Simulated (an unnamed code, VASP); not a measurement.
One calculation of ZrS, two programs

POSCAR

```
ZrS
1.0
    0.0000000000      2.6073820195      2.6073820195
    2.6073820195      0.0000000000      2.6073820195
    2.6073820195      2.6073820195      0.0000000000
Zr S
1 1
Direct
    0.0000000000      0.0000000000      0.0000000000
    0.5000000000      0.5000000000      0.5000000000
```

Contents of INCAR.step1:

```
ALGO     = Normal         # electronic algorithm
EDIFF    = 1E-4           # SCF threshold, eV
ENCUT    = 520            # plane-wave cutoff, eV
GGA      = PE             # functional
ISMEAR   = -1             # smearing method
LASPH    = True           # aspherical terms in the spheres
LCHARG   = False          # write CHGCAR
LDAU     = True           # DFT+U
LDAUJ    = 0 0          
LDAUL    = 2 -1           # shell
LDAUTYPE = 2            
LDAUU    = 4.5 0          # U, eV
LMAXMIX  = 4              # l up to which the mixer works
LREAL    = False          # projectors in reciprocal space
LWAVE    = True           # write WAVECAR
NBANDS   = 16             # bands
NELM     = 150            # most SCF steps
PREC     = Accurate       # precision mode
SIGMA    = 0.05           # smearing width, eV
```

File INCAR.step2:

```
ALGO     = Normal         # electronic algorithm
BPARAM   = 11.95        
CPARAM   = 0.0093       
EDIFF    = 1E-6           # SCF threshold, eV
ENCUT    = 520            # plane-wave cutoff, eV
ISIF     = 2              # what is computed and relaxed
ISMEAR   = -1             # smearing method
ISTART   = 1            
IVDW_NL  = 2            
LASPH    = True           # aspherical terms in the spheres
LCHARG   = False          # write CHGCAR
LDAU     = True           # DFT+U
LDAUJ    = 0 0          
LDAUL    = 2 -1           # shell
LDAUPRINT= 1            
LDAUTYPE = 2            
LDAUU    = 4.5 0          # U, eV
LMAXMIX  = 4              # l up to which the mixer works
LMIXTAU  = True         
LREAL    = False          # projectors in reciprocal space
LUSE_VDW = True         
LWAVE    = False          # write WAVECAR
METAGGA  = R2SCAN         # meta-GGA
NBANDS   = 16             # bands
NELM     = 150            # most SCF steps
PREC     = Accurate       # precision mode
SIGMA    = 0.05           # smearing width, eV
```

KPOINTS

```
k-points
0
Gamma
  9 9 9
```

Contents of input.yaml:

```yaml
crystal:
  lattice:
    - [0.0, 2.6073820195, 2.6073820195]
    - [2.6073820195, 0.0, 2.6073820195]
    - [2.6073820195, 2.6073820195, 0.0]
  atoms:
    - { symbol: Zr, position: [0.0, 0.0, 0.0] }
    - { symbol: S, position: [0.5, 0.5, 0.5] }
hamiltonian:
  xc: r2scan
  pseudopotentials: { kind: paw }
  dispersion: rvv10
  hubbard:
    sites: [{ species: Zr, l: d, u_eff: 4.5 }]
    projectors: all-electron-atomic
kpoints:
  mp_grid: { grid: [9, 9, 9] }
scf:
  occupations: { method: fermi_dirac, width: 0.05 }
output:
  forces: true
  stress: true
  eigenvalues: true
  write_density: true
  write_potential: true
  elf: true
  volumetric_format: npy
```

Alike in both runs: task single point; functional r2SCAN; dispersion rVV10; k mesh 9 × 9 × 9; occupations fermi-dirac, width 0.05 eV; no spin polarisation; Hubbard terms Zr d U = 4.5 eV.

```csv
,VASP,unnamed code
version,VASP 6.6.1,unnamed code
potentials or method,"VASP PAW PBE potentials, release 64 (Zr_sv, S)",unnamed-code PAW
plane-wave cutoff (eV),520,500
valence electrons in the cell,18,18
```

```tsv
	VASP	unnamed code	unnamed code less VASP
gap on the k mesh at the Fermi level (eV)	none	none	-
pressure (GPa)	6.9	-0.5	-7.42
```

VASP's potentials were made for PBE, not for r2SCAN. The programs project onto different local orbitals, so the same U acts differently, and such runs can settle in different states. A gap of «none» marks a metal or a gap that the smearing closes.

How long it took:

|  | VASP | unnamed code |
| --- | --- | --- |
| wall time | not given | 5.3 s |
| run on | 1 core | 1 thread |
| processor | Intel Xeon 8259CL | Intel Xeon Platinum 8581C (Emerald Rapids) |
| launch command | `mpirun -np 1 vasp_std > vasp.out` | `dft run input.yaml --threads 1 --pin off --max-ram 2560MiB --backend cpu --events-out ev --progress --plain --runs-dir out` |

Each run was timed once on a shared host, so it is rough. A time includes anything else that the run computed. The unnamed code was a development build.
